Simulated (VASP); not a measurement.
Sr2V:

```xyz
3
Lattice="0.0000 3.5827 3.5827 3.5827 0.0000 3.5827 3.5827 3.5827 0.0000" Properties=species:S:1:pos:R:3 pbc="T T T"
Sr    1.7914    1.7914    1.7914
Sr    5.3741    5.3741    5.3741
V     0.0000    0.0000    0.0000
```

The cell was generated, and may not be a known phase.

| Property | Result |
| --- | --- |
| Program | VASP 6.6.1 |
| Task | relaxation of cell and atoms |
| Functional | PBE |
| Potentials or basis | VASP PAW PBE potentials, release 64 (Sr_sv, V_sv) |
| Cutoff | 600 eV |
| k mesh | 4 × 4 × 4 |
| Occupations | gaussian, width 0.1 eV |
| Spin | collinear spin, ferromagnetic start |
| Starting moments | [0.0, 0.0, 2.0] μB |

At the start: pressure 9.9 GPa; volume 30.66 Å³/atom.

Question: Where does the relaxation end?

Answer: Over 4 steps the energy falls by 307.4 meV/atom and the volume is 43.40 Å³/atom (+41.6 %); space group Fm-3m (No. 225, to 0.1 Å) before and after; moment 5.05 μB per cell.

Step by step:
```tsv
step	energy change (eV)	largest force (eV/Å)	pressure (GPa)	volume (Å³)
1	0.0000	0.0000	9.93	91.97
2	-0.8610	0.0000	1.67	119.65
3	-0.9206	0.0000	0.28	128.30
4	-0.9223	0.0000	0.02	130.21
```

Final structure:
```
Sr V
1.0
     0.00000    4.02290    4.02290
     4.02290    0.00000    4.02290
     4.02290    4.02290    0.00000
Sr V
2 1
Direct
  0.25000 0.25000 0.25000
  0.75000 0.75000 0.75000
  0.00000 0.00000 0.00000
```

Caveat: the k points lie up to 0.34 Å⁻¹ apart in the final cell; the volume moved by over 15 % at a fixed basis, so the end points are rough; the highest band is partly filled, so the run has too few bands.

The PBE cell relaxation behind this (3 atoms in its input) took 9.7 min of wall time on one MPI rank of AMD EPYC 7R13 (Zen 3). Launch command: `mpirun -np 1 vasp_std > vasp.out`. The host was shared with other jobs, which can slow a run.
